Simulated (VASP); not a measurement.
A run of VASP 6.6.1 is set up as follows.

The input POSCAR:

```
Si4C3
1.0
    4.3600000000      0.0000000000      0.0000000000
    0.0000000000      4.3600000000      0.0000000000
    0.0000000000      0.0000000000      4.3600000000
Si C
4 3
Direct
    0.9973590000      0.0038560000      0.9874800000
    0.0060650000      0.5021360000      0.4975110000
    0.5061400000      0.0141010000      0.5130130000
    0.5141400000      0.5157040000      0.0037810000
    0.2500100000      0.2475510000      0.2584610000
    0.2453710000      0.7500110000      0.7373220000
    0.7534970000      0.2620720000      0.7499290000
```

Contents of INCAR.step1:

```
SYSTEM = Si4C3
ALGO = Normal
EDIFF = 1E-5
ENCUT = 520
GGA = PE
GGA_COMPAT = .False.
ISIF = 2
ISMEAR = -1
LASPH = .True.
LCHARG = .False.
LREAL = .False.
LWAVE = .True.
NBANDS = 23
NELM = 120
PREC = Accurate
SIGMA = 0.01
```

Contents of INCAR.step2:

```
SYSTEM = Si4C3
ALGO = Normal
EDIFF = 1E-6
ENCUT = 520
GGA = PE
GGA_COMPAT = .False.
HFSCREEN = 0.2079
ISIF = 2
ISMEAR = -1
ISTART = 1
LASPH = .True.
LCHARG = .False.
LHFCALC = .True.
LREAL = .False.
LWAVE = .False.
NBANDS = 23
NELM = 120
PREC = Accurate
PRECFOCK = Normal
SIGMA = 0.01
```

The input KPOINTS:

```
k-points
0
Gamma
  2 2 2
  0 0 0
```

Potentials or basis: VASP PAW PBE potentials, release 64 (Si, C).

Run with:

```bash
$ cat potpaw_PBE.64/Si/POTCAR potpaw_PBE.64/C/POTCAR > POTCAR
$ cp INCAR.step1 INCAR
$ mpirun -np 1 vasp_std > vasp.out
$ cp INCAR.step2 INCAR
$ mpirun -np 1 vasp_std > vasp.out
```

(1) Predict the pressure.

(2) What does it give for the band gap on the k mesh?

(3) Estimate the largest force.

Results:

(1) -6.1 GPa.

(2) zero (bands 14 and 15 overlap by 2.53 eV).

(3) 1.610 eV/Å.

Caveat: the k points lie up to 0.72 Å⁻¹ apart, too coarse for converged energies and pressures of a metal; the PAW data sets were made with another functional, which shifts forces and pressure a little.

Timing: the HSE06 single point behind this (7 atoms in its input) took 3.2 min on one MPI rank of Intel Xeon 8481C. The host was shared with other jobs, which can slow a run.
